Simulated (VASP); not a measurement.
Crystal: Zn3SnO.

```
Zn Sn O
1.0
     4.20257    0.00000    0.00000
    -2.10129    3.63954    0.00000
     0.00000    0.00000    5.16032
Zn Sn O
3 1 1
Cartesian
  2.1013 0.0000 2.5802
  -1.0506 1.8198 2.5802
  1.0506 1.8198 2.5802
  0.0000 0.0000 2.5802
  0.0000 0.0000 0.0000
```

The cell was generated, and may not be a known phase.

```yaml
Program: VASP 6.6.1
Task: relaxation of cell and atoms
Functional: PBE
Potentials_or_basis: VASP PAW PBE potentials, release 64 (Zn, Sn_d, O)
Cutoff: 600 eV
k_mesh: 6 × 6 × 4
Occupations: gaussian, width 0.1 eV
Spin: no spin polarisation
```

At the start: pressure 97.4 GPa; volume 15.79 Å³/atom.

Task: How do energy, volume and symmetry change on relaxing?

Result: Over 15 steps the energy falls by 3045.1 meV/atom and the volume is 21.31 Å³/atom (+35.0 %); space group P6/mmm (No. 191, to 0.1 Å) before and after.

Step by step:
```tsv
step	energy change (eV)	largest force (eV/Å)	pressure (GPa)	volume (Å³)
1	0.0000	0.0000	97.42	78.93
2	-7.8733	0.0000	-17.15	217.21
3	-14.0361	0.0000	-7.48	136.19
4	-14.1165	0.0000	-6.98	133.13
5	-14.2012	0.0000	-4.21	123.51
6	-14.2100	0.0000	-4.99	125.51
7	-14.9624	0.0000	-3.19	114.76
8	-15.2006	0.0000	-0.94	108.36
9	-14.5677	0.0000	10.59	95.54
10	-15.2215	0.0000	-0.16	106.77
11	-15.2245	0.0000	0.40	105.88
12	-15.2239	0.0000	0.11	106.27
13	-15.2250	0.0000	-0.11	106.77
14	-15.2251	0.0000	-0.21	106.94
15	-15.2257	0.0000	0.04	106.54
```

Final structure:
```
CELL_PARAMETERS angstrom
5.41697 0.00000 0.00000
-2.70849 4.69124 0.00000
0.00000 0.00000 4.19245
ATOMIC_POSITIONS crystal
Zn 0.50000 0.00000 0.50000
Zn 0.00000 0.50000 0.50000
Zn 0.50000 0.50000 0.50000
Sn 0.00000 0.00000 0.50000
O 0.00000 0.00000 0.00000
```

Caveat: the volume moved by over 15 % at a fixed basis, so the end points are rough.

Run time: the PBE cell relaxation behind this (5 atoms in its input) took 18 min of wall time on one MPI rank of virtual AMD Turin. The command was `mpirun -np 1 vasp_std > vasp.out`. The host was shared with other jobs, which can slow a run.
